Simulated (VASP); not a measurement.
# Sn (Pm-3m) in VASP: a series of runs, part 2 of 2

VASP 6.6.1. Earlier steps stand in the parts before.

**3. Single point, LDA**

This run uses another cell than the first one, of 27.36 Å³/atom.

The input, INCAR:

```
  ALGO = Normal
  EDIFF = 1E-6
  ENCUT = 500
  GGA_COMPAT = False
  ISIF = 2
  ISMEAR = 1
  LASPH = True
  LCHARG = False
  LREAL = False
  LWAVE = False
  NBANDS = 13
  NELM = 120
  PREC = Accurate
  SIGMA = 0.05
```

The input, KPOINTS:

```
k-points
0
Gamma
  15 15 15
```

The input, POSCAR:

```
Sn
1.0
    3.0133141577      0.0000000000      0.0000000000
    0.0000000000      3.0133141577      0.0000000000
    0.0000000000      0.0000000000      3.0133141577
Sn
1
Direct
    0.0000000000      0.0000000000      0.0000000000
```

Potentials or basis: VASP PAW LDA potentials, release 64 (Sn_d).

Command:

```console
$ cat potpaw_LDA.64/Sn_d/POTCAR > POTCAR
$ mpirun -np 1 vasp_std > vasp.out
```

OUTCAR:

```text
EDIFF = 1E-6
   ENCUT = 500
   ISIF = 2
   ISMEAR = 1
   LASPH = True
   LREAL = False
   NELM = 120
   PREC = Accurate

 ion  position               nearest neighbor table
   1  0.000  0.000  0.000-

  LATTYP: Found a simple cubic cell.
 ALAT       =     3.0133141577

  Lattice vectors:

 A1 = (   3.0133141577,   0.0000000000,   0.0000000000)
 A2 = (   0.0000000000,   3.0133141577,   0.0000000000)
 A3 = (   0.0000000000,   0.0000000000,   3.0133141577)

Analysis of symmetry for initial positions (statically):
=====================================================================
 Subroutine PRICEL returns:
 Original cell was already a primitive cell.

 Routine SETGRP: Setting up the symmetry group for a
 simple cubic supercell.

 Subroutine GETGRP returns: Found 48 space group operations
 (whereof 48 operations were pure point group operations)
 out of a pool of 48 trial point group operations.

The static configuration has the point symmetry O_h .

Analysis of symmetry for dynamics (positions and initial velocities):
=====================================================================
 Subroutine PRICEL returns:
 Original cell was already a primitive cell.

 Routine SETGRP: Setting up the symmetry group for a
 simple cubic supercell.

 Subroutine GETGRP returns: Found 48 space group operations
 (whereof 48 operations were pure point group operations)
 out of a pool of 48 trial point group operations.

The dynamic configuration has the point symmetry O_h .

 Subroutine INISYM returns: Found 48 space group operations
 (whereof 48 operations are pure point group operations),
 and found     1 'primitive' translations

----------------------------------------------------------------------------------------

                                     Primitive cell

  volume of cell :      27.3611

  direct lattice vectors                    reciprocal lattice vectors
     3.013314158  0.000000000  0.000000000     0.331860519  0.000000000  0.000000000
     0.000000000  3.013314158  0.000000000     0.000000000  0.331860519  0.000000000
     0.000000000  0.000000000  3.013314158     0.000000000  0.000000000  0.331860519

  length of vectors
     3.013314158  3.013314158  3.013314158     0.331860519  0.331860519  0.331860519

  position of ions in fractional coordinates (direct lattice)
     0.000000000  0.000000000  0.000000000

  ion indices of the primitive-cell ions
   primitive index   ion index
                 1           1

----------------------------------------------------------------------------------------

 KPOINTS: k-points

Automatic generation of k-mesh.
 Grid dimensions read from file:
 generate k-points for:   15   15   15

 Generating k-lattice:

  Cartesian coordinates                     Fractional coordinates (reciprocal lattice)
     0.022124035  0.000000000  0.000000000     0.066666667  0.000000000  0.000000000
     0.000000000  0.022124035  0.000000000     0.000000000  0.066666667  0.000000000
     0.000000000  0.000000000  0.022124035     0.000000000  0.000000000  0.066666667

  Length of vectors
     0.022124035  0.022124035  0.022124035

  Shift w.r.t. Gamma in fractional coordinates (k-lattice)
     0.000000000  0.000000000  0.000000000

 Subroutine IBZKPT returns following result:
 ===========================================

 Found    120 irreducible k-points:

 Following reciprocal coordinates:
            Coordinates               Weight
  0.000000  0.000000  0.000000      1.000000
  0.066667  0.000000  0.000000      6.000000
  0.133333  0.000000  0.000000      6.000000
  0.200000  0.000000  0.000000      6.000000
  0.266667  0.000000  0.000000      6.000000
  0.333333  0.000000  0.000000      6.000000
[... 16 lines left out ...]
  0.266667  0.200000  0.000000     24.000000
  0.333333  0.200000  0.000000     24.000000
 [... further k-points ...]
   k-points           NKPTS =    120   k-points in BZ     NKDIM =    120   number of bands    NBANDS=     13
   number of dos      NEDOS =    301   number of ions     NIONS =      1
   total plane-waves  NPLWV =  13824
   dimension x,y,z NGX =    24 NGY =   24 NGZ =   24
   dimension x,y,z NGXF=    48 NGYF=   48 NGZF=   48
   ions per type =               1
   NGX,Y,Z   is equivalent  to a cutoff of  13.24, 13.24, 13.24 a.u.
   NGXF,Y,Z  is equivalent  to a cutoff of  26.48, 26.48, 26.48 a.u.
 SYSTEM =  unknown system
   PREC   = accura    normal or accurate (medium, high low for compatibility)
   ISTART =      0    job   : 0-new  1-cont  2-samecut
   ICHARG =      2    charge: 1-file 2-atom 10-const
   ISPIN  =      1    spin polarized calculation?
   LNONCOLLINEAR =      F non collinear calculations
   LSORBIT =      F    spin-orbit coupling
   LASPH  =      T    aspherical Exc in radial PAW
   ENCUT  =  500.0 eV  36.75 Ry    6.06 a.u.   5.49  5.49  5.49*2*pi/ulx,y,z
   NELM   =    120;   NELMIN=  2; NELMDL= -5     # of ELM steps
   EDIFF  = 0.1E-05   stopping-criterion for ELM
   LREAL  =      F    real-space projection
   EDIFFG = 0.1E-04   stopping-criterion for IOM
   NSW    =      0    number of steps for IOM
   IBRION =     -1    ionic relax: 0-MD 1-quasi-New 2-CG
   NFREE  =      0    steps in history (QN), initial steepest desc. (CG)
   ISIF   =      2    stress and relaxation
   ISYM   =      2    0-nonsym 1-usesym 2-fastsym
   POTIM  = 0.5000    time-step for ionic-motion
   TEBEG  =    0.0;   TEEND  =   0.0 temperature during run
   PSTRESS=    0.0 pullay stress
   NELECT =      14.0000    total number of electrons
   NUPDOWN=      -1.0000    fix difference up-down
   EMIN   =  10.00;   EMAX   =-10.00  energy-range for DOS
   EFERMI =   0.00;   METHOD = LEGACY
   ISMEAR =     1;   SIGMA  =   0.05  broadening in eV -4-tet -1-fermi 0-gaus
   EFERMI_NEDOS =   21; number of points for ismear=-14 and -15
   IALGO  =     38    algorithm
   IMIX   =      4    mixing-type and parameters
     AMIX     =   0.40;   BMIX     =  1.00
     AMIX_MAG =   1.60;   BMIX_MAG =  1.00
  volume/ion in A,a.u.               =      27.36       184.64
  Fermi-wavevector in a.u.,A,eV,Ry     =   1.309402  2.474412 23.327656  1.714534
  Thomas-Fermi vector in A             =   2.440003
   LORBIT       =      0    0 simple, 1 ext, 2 COOP (PROOUT), +10 PAW based schemes
   GGA     = CA    functional components
   LHFCALC =     F    Hartree Fock is set to
   AEXX    =    0.0000 exact exchange contribution
   IVDW    =     0    specifies the selected vdW correction
   LEPSILON=     F    determine dielectric tensor
   LRPA    =     F    only Hartree local field effects (RPA)
 non-spin polarized calculation
 Methfessel and Paxton  Order N= 1 SIGMA  =   0.05
  energy-cutoff  :      500.00
  volume of cell :       27.36
 maximum number of plane-waves:       739
 NGX is ok and might be reduce to    24

 number of electron      14.0000007 magnetization

 Free energy of the ion-electron system (eV)
  ---------------------------------------------------
  ext. energy  EPLUGINS =         0.00000000
  ---------------------------------------------------
  free energy    TOTEN  =        -4.44966440 eV

  energy without entropy =       -4.44934180  energy(sigma->0) =       -4.44955687

 E-fermi :   7.4905     XC(G=0): -10.4655

 val. band max:        7.4736592839   @ k =   0.3333   0.3333   0.2667
 cond. band min:       7.5015698257   @ k =   0.2667   0.2667   0.0667
 fundamental gap:      0.0279105418
 Fermi energy:         7.4905019789

 k-point     1 :       0.0000    0.0000    0.0000
  band No.  band energies     occupation
      1     -14.0583      2.00000
      2     -14.0583      2.00000
      3     -13.6000      2.00000
      4     -13.6000      2.00000
      5     -13.6000      2.00000
      6      -3.6158      2.00000
      7      13.0076      0.00000
      8      13.0076      0.00000
      9      13.0076      0.00000
     10      16.5041      0.00000
     11      16.5041      0.00000
     12      17.9313      0.00000
     13      27.9176      0.00000
[... 353 lines left out ...]
 k-point    24 :       0.3333    0.2000    0.0000
  band No.  band energies     occupation
      1     -13.9627      2.00000
      2     -13.7445      2.00000
      3     -13.7294      2.00000
      4     -13.6854      2.00000
      5     -13.6330      2.00000
      6      -1.1343      2.00000
      7       5.7153      2.00000
      8      10.1803      0.00000
      9      15.5038      0.00000
     10      16.8345      0.00000
     11      18.8106      0.00000
     12      22.8909      0.00000
     13      23.5924      0.00000

 [... further k-points ...]

------------------------ aborting loop because EDIFF is reached ----------------------------------------

  FORCE on cell =-STRESS in cart. coord.  units (eV):
  Direction    XX          YY          ZZ          XY          YZ          ZX
  --------------------------------------------------------------------------------------
  -------------------------------------------------------------------------------------
  Total       -0.0844908     -0.0844908     -0.0844908     -0.0000000     -0.0000000      0.0000000
  in kB       -4.9475085     -4.9475085     -4.9475085     -0.0000000     -0.0000000      0.0000000
  external PRESSURE =      -4.9475085 kB  Pullay stress =       0.0000000 kB

 VOLUME and BASIS-vectors are now :
 -----------------------------------------------------------------------------
  energy-cutoff  :      500.00
  volume of cell :       27.36
      direct lattice vectors                 reciprocal lattice vectors
     3.013314158  0.000000000  0.000000000     0.331860519  0.000000000  0.000000000
     0.000000000  3.013314158  0.000000000     0.000000000  0.331860519  0.000000000
     0.000000000  0.000000000  3.013314158     0.000000000  0.000000000  0.331860519

 POSITION                                       TOTAL-FORCE (eV/Angst)
 -----------------------------------------------------------------------------------
      0.00000      0.00000      0.00000         0.000000      0.000000      0.000000
 -----------------------------------------------------------------------------------
    total drift:                                0.000000     -0.000000      0.000000

  FREE ENERGIE OF THE ION-ELECTRON SYSTEM (eV)
  ---------------------------------------------------
  free  energy   TOTEN  =        -4.4496644029 eV

  energy  without entropy=       -4.4493417969  energy(sigma->0) =       -4.44955687
```

OSZICAR:

```text
N       E                     dE             d eps       ncg     rms          rms(c)
DAV:   1     0.794223662292E+02    0.79422E+02   -0.71295E+03  3199   0.158E+03
DAV:   2     0.121683593673E+01   -0.78206E+02   -0.75748E+02  3305   0.329E+02
DAV:   3    -0.434525594652E+01   -0.55621E+01   -0.55470E+01  3660   0.731E+01
DAV:   4    -0.446412582670E+01   -0.11887E+00   -0.11884E+00  3658   0.114E+01
DAV:   5    -0.446822282355E+01   -0.40970E-02   -0.40969E-02  4026   0.209E+00    0.181E+00
DAV:   6    -0.445490695716E+01    0.13316E-01   -0.11973E-02  3879   0.196E+00    0.100E+00
DAV:   7    -0.444991704188E+01    0.49899E-02   -0.75274E-03  4053   0.150E+00    0.110E-01
DAV:   8    -0.444966461743E+01    0.25242E-03   -0.88695E-04  3855   0.530E-01    0.245E-02
DAV:   9    -0.444966369299E+01    0.92445E-06   -0.26645E-05  4481   0.734E-02    0.129E-02
DAV:  10    -0.444966440295E+01   -0.70996E-06   -0.89726E-07  2745   0.100E-02
   1 F= -.44496644E+01 E0= -.44495569E+01  d E =-.322606E-03
```

Wall time 16 s (1 thread of Intel Xeon (Emerald Rapids), shared host); peak memory 0.15 GiB.

What came out:

```yaml
Free_energy: -4.4497 eV
Pressure: -0.5 GPa
Band_gap_on_the_k_mesh: zero (bands 7 and 8 overlap by 7.58 eV)
```

Caveat: spin-orbit coupling is left out, which moves the levels of the heavy elements.

The gap in the log of VASP goes by the Fermi energy; the results here count the filled bands.